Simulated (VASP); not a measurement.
# SiC (Fm-3m) in VASP: a series of runs

Runs on SiC. Level: LDA. Tasks: relaxation of cell and atoms.

All numbers are computed with VASP 6.6.1; they aren't measurements. Logs are shortened: lines on timing, memory, paths and dates and some standing lists are left out, and cuts for length are marked.

**1. The cell of the first run**

Symmetry: Fm-3m, No. 225, cubic system. The conventional cell has a = 3.578 Å, b = 3.578 Å, c = 3.578 Å, α = 90.00°, β = 90.00°, γ = 90.00°. Within 2.4 Å of C (site symmetry m-3m) lie 6 Si at 1.79 Å. Si (site symmetry m-3m) has 6 C at 1.79 Å within 2.4 Å.

**2. Relaxation of cell and atoms, LDA, target pressure 250 GPa, at which the enthalpy is minimised**

File INCAR:

```
PREC     = Accurate       # precision mode
ENCUT    = 600            # plane-wave cutoff, eV
EDIFF    = 1E-7           # SCF threshold, eV
ISMEAR   = 0              # smearing method
SIGMA    = 0.02           # smearing width, eV
LREAL    = False          # projectors in reciprocal space
LASPH    = True           # aspherical terms in the spheres
NELM     = 120            # most SCF steps
ALGO     = Normal         # electronic algorithm
ISIF     = 3              # what is computed and relaxed
LWAVE    = False          # write WAVECAR
LCHARG   = False          # write CHGCAR
IBRION   = 2              # ionic algorithm
NSW      = 70             # ionic steps
EDIFFG   = -0.004         # ionic threshold
PSTRESS  = 2500.0       
GGA_COMPAT= False        
NELMIN   = 4
```

File KPOINTS:

```
regular mesh
0
Gamma
  16 16 16
```

File POSCAR:

```
SiC
1.0
    0.0000000000      1.7891776428      1.7891776428
    1.7891776428      0.0000000000      1.7891776428
    1.7891776428      1.7891776428      0.0000000000
C Si
1 1
Direct
    0.0000000000      0.0000000000      0.0000000000
    0.5000000000      0.5000000000      0.5000000000
```

Potentials or basis: VASP PAW LDA potentials, release 64 (C, Si).

Started as:

```sh
$ cat potpaw_LDA.64/C/POTCAR potpaw_LDA.64/Si/POTCAR > POTCAR
$ mpirun -np 1 vasp_std > vasp.out
```

OUTCAR:

```text
PREC = Accurate
   ENCUT = 600
   EDIFF = 1E-7
   ISMEAR = 0
   LREAL = False
   LASPH = True
   NELM = 120
   ISIF = 3
   IBRION = 2
   NSW = 70
   EDIFFG = -0.004
   PSTRESS = 2500.0
   NELMIN = 4

 ion  position               nearest neighbor table
   1  0.000  0.000  0.000-   2 1.79   2 1.79   2 1.79   2 1.79   2 1.79   2 1.79
   2  0.500  0.500  0.500-   1 1.79   1 1.79   1 1.79   1 1.79   1 1.79   1 1.79

  LATTYP: Found a face centered cubic cell.
 ALAT       =     3.5783552856

  Lattice vectors:

 A1 = (   0.0000000000,   1.7891776428,   1.7891776428)
 A2 = (   1.7891776428,   0.0000000000,   1.7891776428)
 A3 = (   1.7891776428,   1.7891776428,   0.0000000000)

Analysis of symmetry for initial positions (statically):
=====================================================================
 Subroutine PRICEL returns:
 Original cell was already a primitive cell.

 Routine SETGRP: Setting up the symmetry group for a
 face centered cubic supercell.

 Subroutine GETGRP returns: Found 48 space group operations
 (whereof 48 operations were pure point group operations)
 out of a pool of 48 trial point group operations.

The static configuration has the point symmetry O_h .

Analysis of symmetry for dynamics (positions and initial velocities):
=====================================================================
 Subroutine PRICEL returns:
 Original cell was already a primitive cell.

 Routine SETGRP: Setting up the symmetry group for a
 face centered cubic supercell.

 Subroutine GETGRP returns: Found 48 space group operations
 (whereof 48 operations were pure point group operations)
 out of a pool of 48 trial point group operations.

The dynamic configuration has the point symmetry O_h .

 Subroutine INISYM returns: Found 48 space group operations
 (whereof 48 operations are pure point group operations),
 and found     1 'primitive' translations

----------------------------------------------------------------------------------------

                                     Primitive cell

  volume of cell :      11.4549

  direct lattice vectors                    reciprocal lattice vectors
     0.000000000  1.789177643  1.789177643    -0.279457997  0.279457997  0.279457997
     1.789177643  0.000000000  1.789177643     0.279457997 -0.279457997  0.279457997
     1.789177643  1.789177643  0.000000000     0.279457997  0.279457997 -0.279457997

  length of vectors
     2.530279288  2.530279288  2.530279288     0.484035449  0.484035449  0.484035449

  position of ions in fractional coordinates (direct lattice)
     0.000000000  0.000000000  0.000000000
     0.500000000  0.500000000  0.500000000

  ion indices of the primitive-cell ions
   primitive index   ion index
                 1           1
                 2           2

----------------------------------------------------------------------------------------

 KPOINTS: regular mesh

Automatic generation of k-mesh.
 Grid dimensions read from file:
 generate k-points for:   16   16   16

 Generating k-lattice:

  Cartesian coordinates                     Fractional coordinates (reciprocal lattice)
    -0.017466125  0.017466125  0.017466125     0.062500000  0.000000000  0.000000000
     0.017466125 -0.017466125  0.017466125     0.000000000  0.062500000  0.000000000
     0.017466125  0.017466125 -0.017466125     0.000000000  0.000000000  0.062500000

  Length of vectors
     0.030252216  0.030252216  0.030252216

  Shift w.r.t. Gamma in fractional coordinates (k-lattice)
     0.000000000  0.000000000  0.000000000

 Subroutine IBZKPT returns following result:
 ===========================================

 Found    145 irreducible k-points:

 Following reciprocal coordinates:
            Coordinates               Weight
  0.000000  0.000000  0.000000      1.000000
  0.062500  0.000000  0.000000      8.000000
  0.125000  0.000000  0.000000      8.000000
  0.187500  0.000000  0.000000      8.000000
  0.250000  0.000000  0.000000      8.000000
  0.312500  0.000000  0.000000      8.000000
[... 16 lines left out ...]
 -0.125000  0.062500  0.000000     24.000000
 -0.062500  0.062500  0.000000     12.000000
 [... further k-points ...]
   k-points           NKPTS =    145   k-points in BZ     NKDIM =    145   number of bands    NBANDS=      8
   number of dos      NEDOS =    301   number of ions     NIONS =      2
   total plane-waves  NPLWV =   8000
   dimension x,y,z NGX =    20 NGY =   20 NGZ =   20
   dimension x,y,z NGXF=    40 NGYF=   40 NGZF=   40
   ions per type =               1   1
   NGX,Y,Z   is equivalent  to a cutoff of  13.14, 13.14, 13.14 a.u.
   NGXF,Y,Z  is equivalent  to a cutoff of  26.28, 26.28, 26.28 a.u.
 SYSTEM =  unknown system
   PREC   = accura    normal or accurate (medium, high low for compatibility)
   ISTART =      0    job   : 0-new  1-cont  2-samecut
   ICHARG =      2    charge: 1-file 2-atom 10-const
   ISPIN  =      1    spin polarized calculation?
   LNONCOLLINEAR =      F non collinear calculations
   LSORBIT =      F    spin-orbit coupling
   LASPH  =      T    aspherical Exc in radial PAW
   ENCUT  =  600.0 eV  44.10 Ry    6.64 a.u.   5.05  5.05  5.05*2*pi/ulx,y,z
   NELM   =    120;   NELMIN=  4; NELMDL= -5     # of ELM steps
   EDIFF  = 0.1E-06   stopping-criterion for ELM
   LREAL  =      F    real-space projection
   EDIFFG = -.4E-02   stopping-criterion for IOM
   NSW    =     70    number of steps for IOM
   IBRION =      2    ionic relax: 0-MD 1-quasi-New 2-CG
   NFREE  =      1    steps in history (QN), initial steepest desc. (CG)
   ISIF   =      3    stress and relaxation
   ISYM   =      2    0-nonsym 1-usesym 2-fastsym
   POTIM  = 0.5000    time-step for ionic-motion
   TEBEG  =    0.0;   TEEND  =   0.0 temperature during run
   PSTRESS= 2500.0 pullay stress
   NELECT =       8.0000    total number of electrons
   NUPDOWN=      -1.0000    fix difference up-down
   EMIN   =  10.00;   EMAX   =-10.00  energy-range for DOS
   EFERMI =   0.00;   METHOD = LEGACY
   ISMEAR =     0;   SIGMA  =   0.02  broadening in eV -4-tet -1-fermi 0-gaus
   EFERMI_NEDOS =   21; number of points for ismear=-14 and -15
   IALGO  =     38    algorithm
   IMIX   =      4    mixing-type and parameters
     AMIX     =   0.40;   BMIX     =  1.00
     AMIX_MAG =   1.60;   BMIX_MAG =  1.00
  volume/ion in A,a.u.               =       5.73        38.65
  Fermi-wavevector in a.u.,A,eV,Ry     =   1.452473  2.744776 28.703905  2.109677
  Thomas-Fermi vector in A             =   2.569851
   LORBIT       =      0    0 simple, 1 ext, 2 COOP (PROOUT), +10 PAW based schemes
   GGA     = CA    functional components
   LHFCALC =     F    Hartree Fock is set to
   AEXX    =    0.0000 exact exchange contribution
   IVDW    =     0    specifies the selected vdW correction
   LEPSILON=     F    determine dielectric tensor
   LRPA    =     F    only Hartree local field effects (RPA)
 conjugate gradient relaxation of ions
 non-spin polarized calculation
 Gauss-broadening in eV      SIGMA  =   0.02
  energy-cutoff  :      600.00
  volume of cell :       11.45
 maximum number of plane-waves:       392
   NGX = 11   NGY = 11   NGZ = 11

--------------------------------------- Ionic step        1  -------------------------------------------

 number of electron       7.9999999 magnetization

 Free energy of the ion-electron system (eV)
  ---------------------------------------------------
  ext. energy  EPLUGINS =         0.00000000
  ---------------------------------------------------
  free energy    TOTEN  =       -13.24575726 eV

  energy without entropy =      -13.24575726  energy(sigma->0) =      -13.24575726

------------------------ aborting loop because EDIFF is reached ----------------------------------------

  FORCE on cell =-STRESS in cart. coord.  units (eV):
  Direction    XX          YY          ZZ          XY          YZ          ZX
  --------------------------------------------------------------------------------------
  -------------------------------------------------------------------------------------
  Total       13.4704641     13.4704641     13.4704641     -0.0000000     -0.0000000     -0.0000000
  in kB     1884.0948301   1884.0948301   1884.0948301     -0.0000000     -0.0000000     -0.0000000
  external PRESSURE =    -615.9051699 kB  Pullay stress =    2500.0000000 kB

 VOLUME and BASIS-vectors are now :
 -----------------------------------------------------------------------------
  energy-cutoff  :      600.00
  volume of cell :       11.45
      direct lattice vectors                 reciprocal lattice vectors
     0.000000000  1.789177643  1.789177643    -0.279457997  0.279457997  0.279457997
     1.789177643  0.000000000  1.789177643     0.279457997 -0.279457997  0.279457997
     1.789177643  1.789177643  0.000000000     0.279457997  0.279457997 -0.279457997
[... 122 lines left out ...]
  FREE ENERGIE OF THE ION-ELECTRON SYSTEM (eV)
  ---------------------------------------------------
  free  energy   TOTEN  =       -12.3412901934 eV

  energy  without entropy=      -12.3412901867  energy(sigma->0) =      -12.34129019

  enthalpy is  TOTEN    =         4.4923272635 eV   P V=       16.8336174569

--------------------------------------- Ionic step        5  -------------------------------------------

 number of electron       7.9999999 magnetization

 Free energy of the ion-electron system (eV)
  ---------------------------------------------------
  ext. energy  EPLUGINS =         0.00000000
  ---------------------------------------------------
  free energy    TOTEN  =       -12.32095999 eV

  energy without entropy =      -12.32095997  energy(sigma->0) =      -12.32095998

 E-fermi :  20.3539     XC(G=0): -14.8493

 val. band max:       20.3022283284   @ k =   0.0000   0.0000   0.0000
 cond. band min:      20.4055620233   @ k =   0.5000   0.5000   0.0000
 fundamental gap:      0.1033336949
 Fermi energy:        20.3538952988

 k-point     1 :       0.0000    0.0000    0.0000
  band No.  band energies     occupation
      1      -3.7503      2.00000
      2      20.3022      1.99974
      3      20.3022      1.99974
      4      20.3022      1.99974
      5      29.2280      0.00000
      6      29.2280      0.00000
      7      29.2280      0.00000
      8      36.3611      0.00000

 k-point     2 :       0.0625    0.0000    0.0000
  band No.  band energies     occupation
      1      -3.6253      2.00000
      2      19.5978      2.00000
      3      20.1527      2.00000
      4      20.1527      2.00000
      5      29.1188      0.00000
      6      29.5148      0.00000
      7      29.5148      0.00000
      8      35.3756      0.00000
[... 221 lines left out ...]
 k-point    23 :      -0.1250    0.0625    0.0000
  band No.  band energies     occupation
      1      -2.9611      2.00000
      2      17.0990      2.00000
      3      18.5518      2.00000
      4      19.9740      2.00000
      5      28.7778      0.00000
      6      30.1184      0.00000
      7      31.1689      0.00000
      8      32.4864      0.00000

 k-point    24 :      -0.0625    0.0625    0.0000
  band No.  band energies     occupation
      1      -3.4174      2.00000
      2      18.9361      2.00000
      3      19.2501      2.00000
      4      20.2157      2.00000
      5      28.8038      0.00000
      6      29.5987      0.00000
      7      30.5158      0.00000
      8      33.7338      0.00000

 [... further k-points ...]
[... 5 lines left out ...]
  --------------------------------------------------------------------------------------
  -------------------------------------------------------------------------------------
  Total       16.8140366     16.8140366     16.8140366      0.0000000      0.0000000     -0.0000000
  in kB     2500.1193306   2500.1193306   2500.1193306      0.0000000      0.0000000     -0.0000000
  external PRESSURE =       0.1193306 kB  Pullay stress =    2500.0000000 kB

 VOLUME and BASIS-vectors are now :
 -----------------------------------------------------------------------------
  energy-cutoff  :      600.00
  volume of cell :       10.78
      direct lattice vectors                 reciprocal lattice vectors
    -0.000000000  1.753062013  1.753062013    -0.285215238  0.285215238  0.285215238
     1.753062013 -0.000000000  1.753062013     0.285215238 -0.285215238  0.285215238
     1.753062013  1.753062013 -0.000000000     0.285215238  0.285215238 -0.285215238

 POSITION                                       TOTAL-FORCE (eV/Angst)
 -----------------------------------------------------------------------------------
      0.00000      0.00000      0.00000         0.000000     -0.000000     -0.000000
      1.75306      1.75306      1.75306        -0.000000      0.000000      0.000000
 -----------------------------------------------------------------------------------
    total drift:                               -0.000000     -0.000000     -0.000000

  FREE ENERGIE OF THE ION-ELECTRON SYSTEM (eV)
  ---------------------------------------------------
  free  energy   TOTEN  =       -12.3209599880 eV

  energy  without entropy=      -12.3209599672  energy(sigma->0) =      -12.32095998

  enthalpy is  TOTEN    =         4.4922740868 eV   P V=       16.8132340748

 reached required accuracy - stopping structural energy minimisation
```

Run time: 31 s. Hardware: 1 thread of Intel Xeon Platinum 8259CL at 2.50GHz (Skylake/Cascade Lake), shared host; peak memory 0.13 GiB.

What came out:

```yaml
Free_energy: -12.3210 eV
Relaxed_volume: 5.39 Å³/atom
Relaxed_cell: a = 2.479 Å, b = 2.479 Å, c = 2.479 Å, α = 60.00°, β = 60.00°, γ = 60.00°
Space_group_after_relaxing_to_0.1_Å: Fm-3m (No. 225)
Energy_change_on_relaxing_the_run_minimises_the_enthalpy: +462.4 meV/atom
Ionic_steps: 5
Pressure_after_relaxing: 250.0 GPa
Band_gap_on_the_k_mesh: 0.10 eV (least direct gap 6.33 eV)
```

Step by step:
```
step  energy change (eV)  largest force (eV/Å)  pressure (GPa)  volume (Å³)
   1              0.0000                0.0000          188.41        11.45
   2              8.0219                0.0000          701.55         8.18
   3              0.7963                0.0000          241.59        10.86
   4              0.9045                0.0000          248.68        10.79
   5              0.9248                0.0000          250.01        10.78
```

Final structure:
```yaml
crystal:
  lattice:
    - [0.00000, 1.75306, 1.75306]
    - [1.75306, 0.00000, 1.75306]
    - [1.75306, 1.75306, 0.00000]
  atoms:
    - { symbol: C, position: [0.00000, 0.00000, 0.00000] }
    - { symbol: Si, position: [0.50000, 0.50000, 0.50000] }
```

Caveat: the cell is relaxed towards a set pressure, so the run minimises the enthalpy, not the energy; semilocal functionals underestimate gaps, and a narrow one can read as zero. A k mesh can miss the band edges.

(Continued in part 2 of 2.)
